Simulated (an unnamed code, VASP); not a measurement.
Two plane-wave programs on Al2O3

```
Al O
1.0
     4.62869   -0.04181    0.11066
    -0.08610    9.23778    0.57976
     0.07105    0.18078    2.99236
Al O
4 6
Direct
  0.41467 0.33356 0.51936
  0.57682 0.69921 0.53617
  0.93366 0.16329 0.02150
  0.05427 0.80765 0.90915
  0.74318 0.23282 0.50917
  0.00583 0.01098 0.08148
  0.76335 0.74287 0.94370
  0.26665 0.25397 0.98902
  0.23471 0.74776 0.44290
  0.50685 0.50789 0.54756
```

Change from the starting cell: all atoms moved at random (sigma 0.15 Å a component), cell strained at random (sigma 0.05).

Alike in both runs: task single point; functional PBE; k mesh 6 × 4 × 8; occupations gaussian, width 0.05 eV; no spin polarisation.

```csv
,VASP,unnamed code
version,VASP 6.6.1,unnamed code
potentials or method,"VASP PAW PBE potentials, release 64 (Al, O)","scalar-relativistic, plane waves, PAW"
plane-wave cutoff (eV),600,420
valence electrons in the cell,48,48
```

The unnamed code gave:

- gap on the k mesh at the Fermi level (eV): 2.16
- least direct gap on the mesh (eV): 2.16
- pressure (GPa): 22.8
- traceless stress, the component that is largest in VASP (GPa): 15.35
- rms of the force components (eV/Å): 5.630

Which values does VASP return?

gap on the k mesh at the Fermi level (eV): 2.15; least direct gap on the mesh (eV): 2.16; pressure (GPa): 22.8; traceless stress, the component that is largest in VASP (GPa): 15.48; rms of the force components (eV/Å): 5.674.

Atom by atom the forces differ by 0.047 eV/Å (rms over components).

Time and hardware:

- unnamed code: 47 s of wall time on 2 threads of an Intel Xeon at 2.5 GHz (Skylake/Cascade Lake), started by `dft run input.yaml --threads 2 --pin off --max-ram 5120MiB --backend cpu --events-out ev --progress --plain --runs-dir out`.

Each time is that of a single run on a shared host, so it is rough. A time includes anything else that the run computed. The unnamed code was a development build. These times show the scale of the cost.
